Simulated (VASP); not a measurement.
# Co2IrN3 (P6_3/mmc) in VASP: notebook, part 2 of 2

VASP 6.6.1. Earlier steps stand in the parts before.

### Step 3. Relaxation of cell and atoms, PBE

This run uses another cell than the first one, of 8.96 Å³/atom.

Contents of INCAR:

```
  PREC = Accurate
  ENCUT = 600
  EDIFF = 1E-6
  ISMEAR = 0
  SIGMA = 0.1
  LREAL = False
  LASPH = True
  NELM = 60
  ALGO = Normal
  ISIF = 3
  LWAVE = False
  LCHARG = False
  GGA = PE
  IBRION = 2
  NSW = 90
  EDIFFG = -0.04
```

Contents of KPOINTS:

```
Automatic mesh
0
Gamma
  6 6 1
```

Contents of POSCAR:

```
Co2IrN3
1.0
    2.7817746612      0.0000000000      0.0000000000
   -1.3908873306      2.4090875242      0.0000000000
    0.0000000000      0.0000000000     16.0382447894
Co Ir N
4 2 6
Direct
    0.3333333333      0.6666666667      0.9280000000
    0.6666666667      0.3333333333      0.4280000000
    0.6666666667      0.3333333333      0.0720000000
    0.3333333333      0.6666666667      0.5720000000
    0.0000000000      0.0000000000      0.2500000000
    0.0000000000      0.0000000000      0.7500000000
    0.0000000000      0.0000000000      0.5000000000
    0.0000000000      0.0000000000      0.0000000000
    0.3333333333      0.6666666667      0.3650000000
    0.6666666667      0.3333333333      0.8650000000
    0.6666666667      0.3333333333      0.6350000000
    0.3333333333      0.6666666667      0.1350000000
```

Potentials or basis: VASP PAW PBE potentials, release 64 (Co, Ir, N).

Command:

```
$ cat potpaw_PBE.64/Co/POTCAR potpaw_PBE.64/Ir/POTCAR potpaw_PBE.64/N/POTCAR > POTCAR
$ mpirun -np 1 vasp_std > vasp.out
```

OUTCAR:

```text
PREC = Accurate
   ENCUT = 600
   EDIFF = 1E-6
   ISMEAR = 0
   LREAL = False
   LASPH = True
   NELM = 60
   ISIF = 3
   GGA = PE
   IBRION = 2
   NSW = 90
   EDIFFG = -0.04

 ion  position               nearest neighbor table
   1  0.333  0.667  0.928-  10 1.90  10 1.90  10 1.90   8 1.98   8 1.98   8 1.98   3 2.81   3 2.81
                             3 2.81
   2  0.667  0.333  0.428-   9 1.90   9 1.90   9 1.90   7 1.98   7 1.98   7 1.98   4 2.81   4 2.81
                             4 2.81
   3  0.667  0.333  0.072-  12 1.90  12 1.90  12 1.90   8 1.98   8 1.98   8 1.98   1 2.81   1 2.81
                             1 2.81
   4  0.333  0.667  0.572-  11 1.90  11 1.90  11 1.90   7 1.98   7 1.98   7 1.98   2 2.81   2 2.81
                             2 2.81
   5  0.000  0.000  0.250-   9 2.45  12 2.45   9 2.45  12 2.45   9 2.45  12 2.45
   6  0.000  0.000  0.750-  10 2.45  11 2.45  10 2.45  11 2.45  10 2.45  11 2.45
[... 204 lines left out ...]
  -------------------------------------------------------------------------------------
  Total        1.6240823      1.6240823      5.4888724      0.0000000     -0.0000000     -0.0000000
  in kB       24.2095797     24.2095797     81.8205418      0.0000000     -0.0000000     -0.0000000
  external PRESSURE =      43.4132337 kB  Pullay stress =       0.0000000 kB
[... 355 lines left out ...]
--------------------------------------- Ionic step        9  -------------------------------------------

 number of electron      83.9999991 magnetization

 Free energy of the ion-electron system (eV)
  ---------------------------------------------------
  ext. energy  EPLUGINS =         0.00000000
  ---------------------------------------------------
  free energy    TOTEN  =       -85.58511440 eV

  energy without entropy =      -85.54355861  energy(sigma->0) =      -85.56433651

 E-fermi :   9.2986     XC(G=0): -13.4751

 val. band max:        9.2761474517   @ k =   0.5000   0.0000   0.0000
 cond. band min:       9.4136561074   @ k =   0.3333   0.3333   0.0000
 fundamental gap:      0.1375086558
 Fermi energy:         9.2985617055

 k-point     1 :       0.0000    0.0000    0.0000
  band No.  band energies     occupation
      1      -8.1813      2.00000
      2      -8.0342      2.00000
      3      -7.3633      2.00000
      4      -6.9677      2.00000
      5      -6.0303      2.00000
      6      -5.7017      2.00000
[... 399 lines left out ...]
  FREE ENERGIE OF THE ION-ELECTRON SYSTEM (eV)
  ---------------------------------------------------
  free  energy   TOTEN  =       -85.5851144040 eV

  energy  without entropy=      -85.5435586099  energy(sigma->0) =      -85.56433651

 reached required accuracy - stopping structural energy minimisation
```

OSZICAR:

```text
N       E                     dE             d eps       ncg     rms          rms(c)
DAV:   1     0.948884332158E+03    0.94888E+03   -0.42677E+04   700   0.227E+03
DAV:   2     0.685275017397E+02   -0.88036E+03   -0.85408E+03   708   0.546E+02
DAV:   3    -0.885605661417E+02   -0.15709E+03   -0.14802E+03   922   0.225E+02
DAV:   4    -0.105988673924E+03   -0.17428E+02   -0.16431E+02  1092   0.678E+01
[... 111 lines left out ...]
DAV:   4    -0.855851387275E+02    0.68816E-04   -0.40331E-04  1218   0.195E-01    0.673E-02
DAV:   5    -0.855851428300E+02   -0.41025E-05   -0.18773E-04  1010   0.130E-01    0.676E-02
DAV:   6    -0.855851187939E+02    0.24036E-04   -0.98470E-05  1158   0.110E-01    0.251E-02
DAV:   7    -0.855851148173E+02    0.39766E-05   -0.13939E-05  1206   0.287E-02    0.104E-02
DAV:   8    -0.855851144040E+02    0.41326E-06   -0.30484E-06   522   0.137E-02
   9 F= -.85585114E+02 E0= -.85564337E+02  d E =-.324331E-03
```

Run time: 5 min. Hardware: 1 thread of Intel Xeon 6975P-C (Granite Rapids), shared host; peak memory 0.27 GiB.

What came out:

```
Free energy                           : -85.5851 eV
Relaxed volume                        : 9.05 Å³/atom
Relaxed cell                          : a = 2.754 Å, b = 2.754 Å, c = 16.531 Å, α = 90.00°, β = 90.00°, γ = 120.00°
Space group after relaxing (to 0.1 Å) : P6_3/mmc (No. 194)
Energy gained by relaxing             : 18.8 meV/atom
Ionic steps                           : 9
Pressure after relaxing               : -0.1 GPa
Largest force after relaxing          : 0.022 eV/Å
Band gap on the k mesh                : zero (bands 42 and 43 overlap by 0.27 eV)
```

Forces on the atoms (eV/Å):
```
Co   0.000  0.000 -0.011
Co   0.000  0.000 -0.011
Co   0.000  0.000  0.011
Co   0.000  0.000  0.011
Ir   0.000  0.000  0.000
Ir   0.000  0.000  0.000
N    0.000  0.000  0.000
N    0.000  0.000  0.000
N    0.000  0.000 -0.022
N    0.000  0.000 -0.022
N    0.000  0.000  0.022
N    0.000  0.000  0.022
```

The path:
```csv
step,energy change (eV),largest force (eV/Å),pressure (GPa),volume (Å³)
1,0.0000,0.5719,4.34,107.48
2,-0.0980,0.4697,-6.36,111.29
3,-0.1052,0.4941,-4.32,110.49
4,-0.2111,0.1548,-1.93,109.41
5,-0.2243,0.0485,-0.62,108.93
6,-0.2243,0.0614,-0.70,108.89
7,-0.2251,0.0537,0.56,108.39
8,-0.2254,0.0452,0.17,108.57
9,-0.2257,0.0224,-0.10,108.60
```

Final structure:
```
Co Ir N
1.0
     2.75426    0.00000    0.00000
    -1.37713    2.38526    0.00000
     0.00000    0.00000   16.53120
Co Ir N
4 2 6
Cartesian
  0.0000 1.5902 15.2704
  1.3771 0.7951 7.0048
  1.3771 0.7951 1.2608
  0.0000 1.5902 9.5264
  0.0000 0.0000 4.1328
  0.0000 0.0000 12.3984
  0.0000 0.0000 8.2656
  0.0000 0.0000 0.0000
  0.0000 1.5902 5.9768
  1.3771 0.7951 14.2424
  1.3771 0.7951 10.5544
  0.0000 1.5902 2.2888
```

Levels at points of the mesh, in eV from the Fermi level:
```
           k point  band 40  band 41  band 42  band 43  band 44  band 45
(0.00, 0.00, 0.00)    -0.59    -0.59    -0.37    -0.16    -0.16     0.24
(0.50, 0.00, 0.00)    -0.19    -0.15    -0.02     0.79     0.84     1.04
```

Caveat: the k points lie up to 0.44 Å⁻¹ apart in the final cell; spin-orbit coupling is left out, which moves the levels of the heavy elements; the run has no spin polarisation.

### Step 4. Single point, PBE, collinear spin, ferromagnetic start

This run uses another cell than the first one, of 8.96 Å³/atom.

Contents of INCAR:

```
SYSTEM = Co2IrN3
  PREC = Accurate
  ENCUT = 520
  EDIFF = 1E-6
  ISMEAR = 0
  SIGMA = 0.1
  LREAL = .False.
  LASPH = .True.
  NELM = 150
  ALGO = Normal
  ISIF = 2
  LWAVE = .False.
  LCHARG = .True.
  ISPIN = 2
  MAGMOM = 3 3 3 3 1 1 0 0 0 0 0 0
  LORBIT = 11
  LMAXMIX = 4
  GGA = PE
  LELF = .True.
  LVHAR = .True.
  NBANDS = 58
```

Contents of KPOINTS:

```
regular mesh
0
Gamma
  6 6 1
  0 0 0
```

POSCAR is that of step 3.

Command:

```
$ cat potpaw_PBE.64/Co/POTCAR potpaw_PBE.64/Ir/POTCAR potpaw_PBE.64/N/POTCAR > POTCAR
$ mpirun -np 1 vasp_std > vasp.out
```

Run time: 3.2 min. Hardware: 1 thread of Intel Xeon 6975P-C (Granite Rapids), shared host; peak memory 0.33 GiB.

Results (log left out):

```
Free energy                                           : -85.3508 eV
Pressure                                              : 4.4 GPa
Largest force                                         : 0.571 eV/Å
Band gap on the k mesh                                : zero (filled and empty bands overlap)
Net moment                                            : -0.01 μB per cell
Valence electrons inside the program's atomic spheres : Co 8.61; Ir 7.93; N 3.71, 3.60 (each value once)
```

Forces in eV/Å, atoms in the order of the input:
```
Co   0.000  0.000 -0.570
Co   0.000  0.000 -0.570
Co   0.000  0.000  0.570
Co   0.000  0.000  0.570
Ir   0.000  0.000  0.000
Ir   0.000  0.000  0.000
N    0.000  0.000  0.000
N    0.000  0.000  0.000
N    0.000  0.000 -0.571
N    0.000  0.000 -0.571
N    0.000  0.000  0.571
N    0.000  0.000  0.571
```

Stress tensor (GPa, compression positive):
```
2.50 0.00 0.00
0.00 2.50 0.00
0.00 0.00 8.25
```

Levels at points of the mesh, in eV from the Fermi level:
Spin up:
| k point | band 39 | band 40 | band 41 | band 42 | band 43 | band 44 | band 45 | band 46 |
| --- | --- | --- | --- | --- | --- | --- | --- | --- |
| (0.00, 0.00, 0.00) | -0.64 | -0.64 | -0.38 | -0.38 | -0.28 | -0.16 | 0.12 | 0.12 |
| (0.50, 0.00, 0.00) | -0.28 | -0.26 | -0.24 | -0.15 | 0.71 | 0.80 | 0.97 | 1.17 |
Spin down:
| k point | band 40 | band 41 | band 42 | band 43 | band 44 | band 45 |
| --- | --- | --- | --- | --- | --- | --- |
| (0.00, 0.00, 0.00) | -0.64 | -0.38 | -0.38 | -0.29 | -0.16 | 0.12 |
| (0.50, 0.00, 0.00) | -0.26 | -0.24 | -0.15 | 0.71 | 0.80 | 0.97 |

Caveat: the k points lie up to 0.43 Å⁻¹ apart; spin-orbit coupling is left out, which moves the levels of the heavy elements. With open d or f shells a metallic result of PBE can be an artefact of self-interaction; +U or a hybrid may open a gap.

### Step 5. Single point, PBE

This run uses another cell than the first one, of 9.13 Å³/atom.

Contents of INCAR:

```
PREC = Accurate
ENCUT = 520
EDIFF = 1E-6
ISMEAR = 0
SIGMA = 0.1
LREAL = F
LASPH = T
NELM = 80
ALGO = Normal
ISIF = 2
LWAVE = F
LCHARG = F
GGA = PE
NBANDS = 54
```

Contents of KPOINTS:

```
regular mesh
0
Gamma
  18 18 4
```

Contents of POSCAR:

```
Co2IrN3
1.0
    2.7499717403      0.0000000000      0.0000000000
   -1.3749858702      2.3815453868      0.0000000000
    0.0000000000      0.0000000000     16.7317138174
Co Ir N
4 2 6
Direct
    0.3333333333      0.6666666667      0.9235980527
    0.6666666667      0.3333333333      0.4235980527
    0.6666666667      0.3333333333      0.0764019473
    0.3333333333      0.6666666667      0.5764019473
    0.0000000000      0.0000000000      0.2500000000
    0.0000000000      0.0000000000      0.7500000000
    0.0000000000      0.0000000000      0.5000000000
    0.0000000000      0.0000000000      0.0000000000
    0.3333333333      0.6666666667      0.3641808037
    0.6666666667      0.3333333333      0.8641808037
    0.6666666667      0.3333333333      0.6358191963
    0.3333333333      0.6666666667      0.1358191963
```

Potentials or basis: VASP PAW PBE potentials, release 64 (Co, Ir, N).

Command:

```
$ cat potpaw_PBE.64/Co/POTCAR potpaw_PBE.64/Ir/POTCAR potpaw_PBE.64/N/POTCAR > POTCAR
$ mpirun -np 1 vasp_std > vasp.out
```

OUTCAR:

```text
PREC = Accurate
   ENCUT = 520
   EDIFF = 1E-6
   ISMEAR = 0
   LREAL = F
   LASPH = T
   NELM = 80
   ISIF = 2
   GGA = PE

 ion  position               nearest neighbor table
   1  0.333  0.667  0.924-  10 1.87  10 1.87  10 1.87   8 2.04   8 2.04   8 2.04   3 3.01   3 3.01
                             3 3.01
   2  0.667  0.333  0.424-   9 1.87   9 1.87   9 1.87   7 2.04   7 2.04   7 2.04   4 3.01   4 3.01
                             4 3.01
   3  0.667  0.333  0.076-  12 1.87  12 1.87  12 1.87   8 2.04   8 2.04   8 2.04   1 3.01   1 3.01
                             1 3.01
[... 1603 lines left out ...]

 VOLUME and BASIS-vectors are now :
 -----------------------------------------------------------------------------
  energy-cutoff  :      520.00
  volume of cell :      109.58
      direct lattice vectors                 reciprocal lattice vectors
     2.749971740  0.000000000  0.000000000     0.363640100  0.209947710  0.000000000
    -1.374985870  2.381545387  0.000000000     0.000000000  0.419895420  0.000000000
     0.000000000  0.000000000 16.731713817     0.000000000  0.000000000  0.059766741

 POSITION                                       TOTAL-FORCE (eV/Angst)
 -----------------------------------------------------------------------------------
     -0.00000      1.58770     15.45338         0.000000      0.000000      0.047530
      1.37499      0.79385      7.08752        -0.000000      0.000000      0.047530
      1.37499      0.79385      1.27834        -0.000000      0.000000     -0.047530
     -0.00000      1.58770      9.64419        -0.000000     -0.000000     -0.047530
      0.00000      0.00000      4.18293         0.000000      0.000000      0.000000
      0.00000      0.00000     12.54879         0.000000     -0.000000      0.000000
      0.00000      0.00000      8.36586         0.000000      0.000000      0.000000
      0.00000      0.00000      0.00000         0.000000      0.000000      0.000000
     -0.00000      1.58770      6.09337         0.000000     -0.000000     -0.061095
      1.37499      0.79385     14.45923         0.000000      0.000000     -0.061095
      1.37499      0.79385     10.63834        -0.000000      0.000000      0.061095
     -0.00000      1.58770      2.27249         0.000000     -0.000000      0.061095
 -----------------------------------------------------------------------------------
    total drift:                                0.000000     -0.000000      0.000000

  FREE ENERGIE OF THE ION-ELECTRON SYSTEM (eV)
  ---------------------------------------------------
  free  energy   TOTEN  =       -85.5186327640 eV

  energy  without entropy=      -85.4708216678  energy(sigma->0) =      -85.49472722
```

Run time: 11 min. Hardware: 1 thread of Intel Xeon 6975P-C (Granite Rapids), shared host; peak memory 0.61 GiB.

Results:

- Free energy: -85.5186 eV
- Pressure: 0.2 GPa
- Largest force: 0.061 eV/Å
- Band gap on the k mesh: zero (bands 42 and 43 overlap by 0.21 eV)

Forces in eV/Å, atoms in the order of the input:
```
Co   0.000  0.000  0.048
Co   0.000  0.000  0.048
Co   0.000  0.000 -0.048
Co   0.000  0.000 -0.048
Ir   0.000  0.000  0.000
Ir   0.000  0.000  0.000
N    0.000  0.000  0.000
N    0.000  0.000  0.000
N    0.000  0.000 -0.061
N    0.000  0.000 -0.061
N    0.000  0.000  0.061
N    0.000  0.000  0.061
```

Levels at points of the mesh, in eV from the Fermi level:
```csv
k point,band 39,band 40,band 41,band 42,band 43,band 44,band 45,band 46
"(0.00, 0.00, 0.00)",-0.56,-0.44,-0.44,-0.33,-0.14,-0.14,0.23,0.23
"(0.50, 0.00, 0.00)",-0.40,-0.27,-0.19,-0.06,0.70,0.75,1.06,1.14
"(0.00, 0.00, 0.50)",-0.67,-0.67,-0.40,-0.40,0.08,0.08,0.08,0.08
"(0.50, 0.00, 0.50)",-0.44,-0.44,-0.11,-0.11,0.73,0.73,1.23,1.23
```

Caveat: spin-orbit coupling is left out, which moves the levels of the heavy elements; the run has no spin polarisation. Spin polarisation is off, so any magnetic state and its effect on volume and gap are missing.

### Step 6. The runs side by side

| task | cell | k mesh | cutoff (eV) | gap on the mesh (eV) | pressure (GPa) | largest force (eV/Å) |
| --- | --- | --- | --- | --- | --- | --- |
| single point | a = 2.751, b = 2.751, c = 16.605 Å, angles 90.0, 90.0, 120.0°, 12 atoms, atomic positions A | 6 × 6 × 1 | 520 | none | 0.1 | 0.06 |
| relaxation of cell and atoms | relaxed from a = 2.782, b = 2.782, c = 16.038 Å, angles 90.0, 90.0, 120.0°, 12 atoms, atomic positions B | 6 × 6 × 1 | 600 | none | -0.1 | 0.02 |
| single point | a = 2.750, b = 2.750, c = 16.732 Å, angles 90.0, 90.0, 120.0°, 12 atoms, atomic positions C | 18 × 18 × 4 | 520 | none | 0.2 | 0.06 |

Alike in all rows: level PBE; potentials or basis VASP PAW PBE potentials, release 64 (Co, Ir, N); no spin polarisation; smearing gaussian 0.1 eV.

Caveats: some runs use coarse meshes; spin-orbit coupling is left out, which moves the levels of the heavy elements; the run has no spin polarisation.

Total energies depend on the potentials used, so only differences within one code and one set of settings carry meaning.
